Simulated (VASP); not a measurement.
# Er3Se (Pm-3n) in VASP: a series of runs, part 2 of 2

VASP 6.6.1.

## 3. Relaxation of cell and atoms, PBE

INCAR reads:

```
PREC     = Accurate       # precision mode
ENCUT    = 500            # plane-wave cutoff, eV
EDIFF    = 1E-7           # SCF threshold, eV
ISMEAR   = 0              # smearing method
SIGMA    = 0.1            # smearing width, eV
LREAL    = False          # projectors in reciprocal space
LASPH    = True           # aspherical terms in the spheres
NELM     = 200            # most SCF steps
ALGO     = Normal         # electronic algorithm
ISIF     = 3              # what is computed and relaxed
LWAVE    = False          # write WAVECAR
LCHARG   = False          # write CHGCAR
GGA      = PE             # functional
IBRION   = 2              # ionic algorithm
NSW      = 100            # ionic steps
EDIFFG   = -0.01          # ionic threshold
GGA_COMPAT= False        
NELMIN   = 4            
LMAXMIX  = 6              # l up to which the mixer works
```

KPOINTS reads:

```
regular mesh
0
Gamma
  6 6 6
```

POSCAR reads:

```
Er3Se
1.0
    5.9563395885      0.0000000000      0.0000000000
    0.0000000000      5.9563395885      0.0000000000
    0.0000000000      0.0000000000      5.9563395885
Er Se
6 2
Direct
    0.2500000000      0.0000000000      0.5000000000
    0.5000000000      0.7500000000      0.0000000000
    0.7500000000      0.0000000000      0.5000000000
    0.5000000000      0.2500000000      0.0000000000
    0.0000000000      0.5000000000      0.7500000000
    0.0000000000      0.5000000000      0.2500000000
    0.0000000000      0.0000000000      0.0000000000
    0.5000000000      0.5000000000      0.5000000000
```

Potentials or basis: VASP PAW PBE potentials, release 64 (Er_3, Se), 4f in core.

Command:

```bash
$ cat potpaw_PBE.64/Er_3/POTCAR potpaw_PBE.64/Se/POTCAR > POTCAR
$ mpirun -np 1 vasp_std > vasp.out
```

OUTCAR:

```text
PREC = Accurate
   ENCUT = 500
   EDIFF = 1E-7
   ISMEAR = 0
   LREAL = False
   LASPH = True
   NELM = 200
   ISIF = 3
   GGA = PE
   IBRION = 2
   NSW = 100
   EDIFFG = -0.01
   NELMIN = 4

 ion  position               nearest neighbor table
   1  0.250  0.000  0.500-   3 2.98   3 2.98   4 3.65   5 3.65   6 3.65   2 3.65   4 3.65   5 3.65
                             6 3.65   2 3.65
   2  0.500  0.750  0.000-   4 2.98   4 2.98   1 3.65   5 3.65   6 3.65   1 3.65   3 3.65   3 3.65
                             5 3.65   6 3.65
   3  0.750  0.000  0.500-   1 2.98   1 2.98   4 3.65   5 3.65   6 3.65   2 3.65   4 3.65   5 3.65
                             6 3.65   2 3.65
   4  0.500  0.250  0.000-   2 2.98   2 2.98   3 3.65   5 3.65   6 3.65   1 3.65   3 3.65   1 3.65
                             5 3.65   6 3.65
   5  0.000  0.500  0.750-   6 2.98   6 2.98   3 3.65   4 3.65   1 3.65   2 3.65   1 3.65   3 3.65
                             2 3.65   4 3.65
   6  0.000  0.500  0.250-   5 2.98   5 2.98   3 3.65   4 3.65   1 3.65   2 3.65   1 3.65   3 3.65
                             2 3.65   4 3.65
   7  0.000  0.000  0.000-
   8  0.500  0.500  0.500-

  LATTYP: Found a simple cubic cell.
 ALAT       =     5.9563395885

  Lattice vectors:

 A1 = (   5.9563395885,   0.0000000000,   0.0000000000)
[... 177 lines left out ...]

--------------------------------------- Ionic step        1  -------------------------------------------

 number of electron      65.9999996 magnetization

 Free energy of the ion-electron system (eV)
  ---------------------------------------------------
  ext. energy  EPLUGINS =         0.00000000
  ---------------------------------------------------
  free energy    TOTEN  =       -36.95548459 eV

  energy without entropy =      -36.92305392  energy(sigma->0) =      -36.93926926

------------------------ aborting loop because EDIFF is reached ----------------------------------------

  FORCE on cell =-STRESS in cart. coord.  units (eV):
  Direction    XX          YY          ZZ          XY          YZ          ZX
  --------------------------------------------------------------------------------------
  -------------------------------------------------------------------------------------
  Total        0.9319879      0.9319879      0.9319879     -0.0000000      0.0000000      0.0000000
  in kB        7.0661441      7.0661441      7.0661441     -0.0000000      0.0000000      0.0000000
  external PRESSURE =       7.0661441 kB  Pullay stress =       0.0000000 kB
[... 71 lines left out ...]
--------------------------------------- Ionic step        3  -------------------------------------------

 number of electron      65.9999989 magnetization

 Free energy of the ion-electron system (eV)
  ---------------------------------------------------
  ext. energy  EPLUGINS =         0.00000000
  ---------------------------------------------------
  free energy    TOTEN  =       -36.96205609 eV

  energy without entropy =      -36.92978794  energy(sigma->0) =      -36.94592202

 E-fermi :   4.0951     XC(G=0): -10.1356

 val. band max:        4.0837755518   @ k =   0.1667   0.1667   0.1667
 cond. band min:       4.0995797826   @ k =   0.5000   0.3333   0.1667
 fundamental gap:      0.0158042309
 Fermi energy:         4.0951342041

 k-point     1 :       0.0000    0.0000    0.0000
  band No.  band energies     occupation
      1     -21.4922      2.00000
      2     -21.4922      2.00000
      3     -21.3897      2.00000
      4     -21.0070      2.00000
      5     -21.0070      2.00000
      6     -21.0070      2.00000
[... 864 lines left out ...]
  FREE ENERGIE OF THE ION-ELECTRON SYSTEM (eV)
  ---------------------------------------------------
  free  energy   TOTEN  =       -36.9620560948 eV

  energy  without entropy=      -36.9297879360  energy(sigma->0) =      -36.94592202

 reached required accuracy - stopping structural energy minimisation
```

OSZICAR:

```text
N       E                     dE             d eps       ncg     rms          rms(c)
DAV:   1     0.628747407911E+03    0.62875E+03   -0.25980E+04  2469   0.163E+03
DAV:   2     0.559586771785E+02   -0.57279E+03   -0.56249E+03  2500   0.118E+03
DAV:   3    -0.233651536393E+02   -0.79324E+02   -0.75464E+02  2964   0.370E+02
[... 31 lines left out ...]
DAV:   4    -0.369620511333E+02    0.28060E-04   -0.14619E-04  2595   0.161E-01    0.236E-02
DAV:   5    -0.369620544960E+02   -0.33627E-05   -0.14812E-05  2649   0.487E-02    0.122E-02
DAV:   6    -0.369620563936E+02   -0.18976E-05   -0.33730E-06  2480   0.247E-02    0.249E-03
DAV:   7    -0.369620561548E+02    0.23881E-06   -0.13200E-07  1225   0.713E-03    0.567E-04
DAV:   8    -0.369620560948E+02    0.59976E-07   -0.64176E-08  1158   0.474E-03
   3 F= -.36962056E+02 E0= -.36945922E+02  d E =-.657150E-02
```

Run time: 9.7 min. Hardware: 1 thread of Intel Xeon Platinum 8375C at 2.90GHz (Ice Lake), shared host; peak memory 0.42 GiB.

What came out:

```yaml
Free_energy: -36.9621 eV
Relaxed_volume: 26.79 Å³/atom
Relaxed_cell: a = 5.985 Å, b = 5.985 Å, c = 5.985 Å, α = 90.00°, β = 90.00°, γ = 90.00°
Space_group_after_relaxing_to_0.1_Å: Pm-3n (No. 223)
Energy_gained_by_relaxing: 0.8 meV/atom
Ionic_steps: 3
Pressure_after_relaxing: 0.0 GPa
Band_gap_on_the_k_mesh: zero (bands 33 and 34 overlap by 1.21 eV)
```

Step by step:
| step | energy change (eV) | largest force (eV/Å) | pressure (GPa) | volume (Å³) |
| --- | --- | --- | --- | --- |
| 1 | 0.0000 | 0.0000 | 0.71 | 211.32 |
| 2 | -0.0063 | 0.0000 | -0.13 | 214.90 |
| 3 | -0.0066 | 0.0000 | 0.00 | 214.34 |

Final structure:
```cif
data_structure
_symmetry_space_group_name_H-M 'P 1'
_symmetry_Int_Tables_number 1
_cell_length_a 5.9845
_cell_length_b 5.9845
_cell_length_c 5.9845
_cell_angle_alpha 90.000
_cell_angle_beta 90.000
_cell_angle_gamma 90.000
_cell_volume 214.34
loop_
_atom_site_label
_atom_site_type_symbol
_atom_site_fract_x
_atom_site_fract_y
_atom_site_fract_z
_atom_site_occupancy
Er1 Er 0.25000 0.00000 0.50000 1
Er2 Er 0.50000 0.75000 0.00000 1
Er3 Er 0.75000 0.00000 0.50000 1
Er4 Er 0.50000 0.25000 0.00000 1
Er5 Er 0.00000 0.50000 0.75000 1
Er6 Er 0.00000 0.50000 0.25000 1
Se1 Se 0.00000 0.00000 0.00000 1
Se2 Se 0.50000 0.50000 0.50000 1
```

Levels at points of the mesh, in eV from the Fermi level:
```tsv
k point	band 29	band 30	band 31	band 32	band 33	band 34	band 35	band 36	band 37	band 38
(0.00, 0.00, 0.00)	-2.08	-0.97	-0.97	-0.97	0.01	0.11	0.32	0.32	0.32	1.10
(0.50, 0.00, 0.00)	-0.95	-0.95	-0.77	-0.77	-0.19	-0.19	0.07	0.07	0.28	0.28
(0.50, 0.50, 0.00)	-1.37	-0.80	-0.56	0.07	0.12	0.68	0.68	0.81	1.14	1.14
(0.50, 0.50, 0.50)	-0.90	-0.90	-0.90	-0.90	1.02	1.02	1.02	1.02	1.03	1.03
```

Caveat: spin-orbit coupling is left out, which moves the levels of the heavy elements; the 4f electrons are frozen in the core, so they carry no moment and show no levels; the run has no spin polarisation. With open d or f shells a metallic result of PBE can be an artefact of self-interaction; +U or a hybrid may open a gap.

The gap in the log of VASP goes by the Fermi energy; the results here count the filled bands.